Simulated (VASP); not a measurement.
FeIBr, a slab with vacuum:

```
CELL_PARAMETERS angstrom
3.73419 0.00000 0.00000
-1.86710 3.23390 0.00000
0.00000 0.00000 30.04008
ATOMIC_POSITIONS crystal
Fe 0.00000 0.00000 0.30062
Br 0.33333 0.66667 0.34506
I 0.66667 0.33333 0.25312
```

Base run:

```yaml
Program: VASP 6.6.1
Functional: PBE
Potentials_or_basis: VASP PAW PBE potentials, release 64 (Fe, Br, I)
Cutoff: 520 eV
k_mesh: 12 × 12 × 1
Occupations: fermi-dirac, width 0.02 eV
Spin: no spin polarisation
```

Its results: band gap on the k mesh 0.68 eV (least direct gap 0.73 eV); largest force 0.416 eV/Å.

Task: The run is repeated on the same cell with these changes: functional from PBE to r2SCAN; occupations from fermi-dirac, width 0.02 eV to gaussian, width 0.01 eV. What comes out?

Result: Band gap on the k mesh 1.47 eV (least direct gap 1.54 eV); largest force 0.017 eV/Å.

Caveats: spin-orbit coupling is left out, which moves the levels of the heavy elements; the run has no spin polarisation; the PAW data sets were made with another functional, which shifts forces and pressure a little (at least some runs).

A k mesh can miss the band edges.

Wall times with 3 atoms in the input: PBE single point, 2.4 min; r2SCAN single point, 7.5 min. They ran on one MPI rank of Intel Xeon 6975P-C (Granite Rapids). Launch command: `mpirun -np 1 vasp_std > vasp.out`. Each time covers all that its run computed. The hosts were shared with other jobs, which can slow a run.
